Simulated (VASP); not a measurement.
Write the native input for VASP 6.6.1 that does the following.

* Task: single point
* Functional: PBE
* Potentials or basis: VASP PAW PBE potentials, release 64 (Hf_pv, Sn_d, S)
* Cutoff: 500 eV
* k mesh: 6 × 6 × 1
* Occupations: gaussian, width 0.1 eV
* Spin: no spin polarisation
* Dipole correction: no
* Further INCAR settings: ALGO = Normal; EDIFF = 1e-06; NBANDS = 44

The structure of Hf3SnS4 lies in POSCAR:

```
Hf3SnS4
1.0
    3.5791423675      0.0000000000      0.0000000000
   -1.7895711837      3.0996282140      0.0000000000
    0.0000000000      0.0000000000     17.4160745450
Hf Sn S
3 1 4
Direct
    0.6666666667      0.3333333333      0.0017926017
    0.3333333333      0.6666666667      0.3681891129
    0.3333333333      0.6666666667      0.6295984496
    0.0000000000      0.0000000000      0.4989283889
    0.0000000000      0.0000000000      0.9170749297
    0.3333333333      0.6666666667      0.0863807010
    0.6666666667      0.3333333333      0.2871893511
    0.6666666667      0.3333333333      0.7108464651
```

One way to write it, as run:

INCAR

```
SYSTEM = Hf3SnS4
PREC = Accurate
ENCUT = 500
EDIFF = 1E-6
ISMEAR = 0
SIGMA = 0.1
LREAL = .False.
LASPH = .True.
NELM = 120
ALGO = Normal
ISIF = 2
LWAVE = .False.
LCHARG = .False.
GGA = PE
NBANDS = 44
GGA_COMPAT = .False.
```

KPOINTS

```
Automatic mesh
0
Gamma
  6 6 1
  0 0 0
```

Potentials or basis: VASP PAW PBE potentials, release 64 (Hf_pv, Sn_d, S).

Run with:

```console
$ cat potpaw_PBE.64/Hf_pv/POTCAR potpaw_PBE.64/Sn_d/POTCAR potpaw_PBE.64/S/POTCAR > POTCAR
$ mpirun -np 1 vasp_std > vasp.out
```

It gave:

```
Pressure               : -0.2 GPa
Largest force          : 0.268 eV/Å
Band gap on the k mesh : zero (bands 34 and 35 overlap by 1.17 eV)
```

Caveat: the k points lie up to 0.36 Å⁻¹ apart, too coarse for converged energies and pressures of a metal; spin-orbit coupling is left out, which moves the levels of the heavy elements; this functional lacks dispersion, which binds layers or chains, so the pressure and a relaxed spacing across them are unreliable.

Run time: 110 s on 1 thread of Intel Xeon 8481C (shared host), peak memory 0.33 GiB.
